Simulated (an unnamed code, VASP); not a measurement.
Two plane-wave programs on Sc3B2P

Contents of INCAR:

```
SYSTEM = Sc3B2P
  PREC = Accurate
  ENCUT = 600
  EDIFF = 1E-7
  ISMEAR = 0
  SIGMA = 0.1
  LREAL = .FALSE.
  LASPH = .TRUE.
  NELM = 60
  ALGO = Normal
  ISIF = 3
  LWAVE = .FALSE.
  LCHARG = .FALSE.
  GGA = PE
  IBRION = 2
  NSW = 90
  EDIFFG = -0.04
```

KPOINTS

```
Automatic mesh
0
G
  6 6 4
  0 0 0
```

The input POSCAR:

```
Sc3B2P
1.0
    5.2229569300      0.0000000000      0.0000000000
   -2.6114784700      4.5232133900      0.0000000000
    0.0000000000      0.0000000000      3.9249926200
Sc B P
3 2 1
Direct
    0.5000000000      0.0000000000      0.5000000000
    0.5000000000      0.5000000000      0.5000000000
    0.0000000000      0.5000000000      0.5000000000
    0.6666666700      0.3333333300      0.0000000000
    0.3333333300      0.6666666700      0.0000000000
    0.0000000000      0.0000000000      0.0000000000
```

Input for the unnamed code:

```yaml
crystal:
  lattice:
    - [5.22295693, 0.0, 0.0]
    - [-2.61147847, 4.52321339, 0.0]
    - [0.0, 0.0, 3.92499262]
  atoms:
    - { symbol: Sc, position: [0.5, 0.0, 0.5] }
    - { symbol: Sc, position: [0.5, 0.5, 0.5] }
    - { symbol: Sc, position: [0.0, 0.5, 0.5] }
    - { symbol: B, position: [0.66666667, 0.33333333, 0.0] }
    - { symbol: B, position: [0.33333333, 0.66666667, 0.0] }
    - { symbol: P, position: [0.0, 0.0, 0.0] }
basis:
  ecutwfc: 420
kpoints:
  mp_grid: { grid: [6, 6, 4] }
hamiltonian:
  xc: pbe
scf:
  occupations: { method: gaussian, width: 0.1 }
  lower_state_search: "off"
output:
  forces: true
  stress: true
  eigenvalues: true
relax:
  adjacent_minimum: "off"
  f_tol: 0.04
  max_steps: 70
  cell: { stress_tol: 0.4 }
```

Change from the starting cell: species swapped into the PrAl3Ni2 type (P6/mmm, No. 191).

Alike in both runs: task relaxation of cell and atoms; functional PBE; k mesh 6 × 6 × 4; occupations gaussian, width 0.1 eV; no spin polarisation.

|  | VASP | unnamed code |
| --- | --- | --- |
| version | VASP 6.6.1 | unnamed code |
| potentials or method | VASP PAW PBE potentials, release 64 (Sc_sv, B, P), cutoff 600 eV | scalar-relativistic, plane waves, PAW |
| valence electrons in the cell | 44 | 44 |

The unnamed code gave:

* gap on the k mesh at the Fermi level, each at its own relaxed structure (eV): none
* relaxed volume (Å³/atom): 17.76
* relaxed length of the cell vector where the two differ most in proportion (Å): 6.249

Q: What did VASP give for the same quantities?

A: gap on the k mesh at the Fermi level, each at its own relaxed structure (eV): none; relaxed volume (Å³/atom): 17.82; relaxed length of the cell vector where the two differ most in proportion (Å): 6.266.

A gap of «none» marks a metal or a gap that the smearing closes.

The k mesh is coarse, so the values compare programs but aren't converged. Noted on VASP's run: the volume moved by over 15 %.

Cost of the runs:

- unnamed code: 104 s of wall time on 1 thread of an Intel Xeon at 2.5 GHz (Skylake/Cascade Lake), started by `dft run input.yaml --threads 1 --pin off --max-ram 2560MiB --backend cpu --events-out ev --progress --plain --runs-dir out`.

Each run was timed once on a shared host, so it is rough. The unnamed code's time covers its whole relaxation, of 11 steps. The unnamed code was a development build. These times show the scale of the cost.
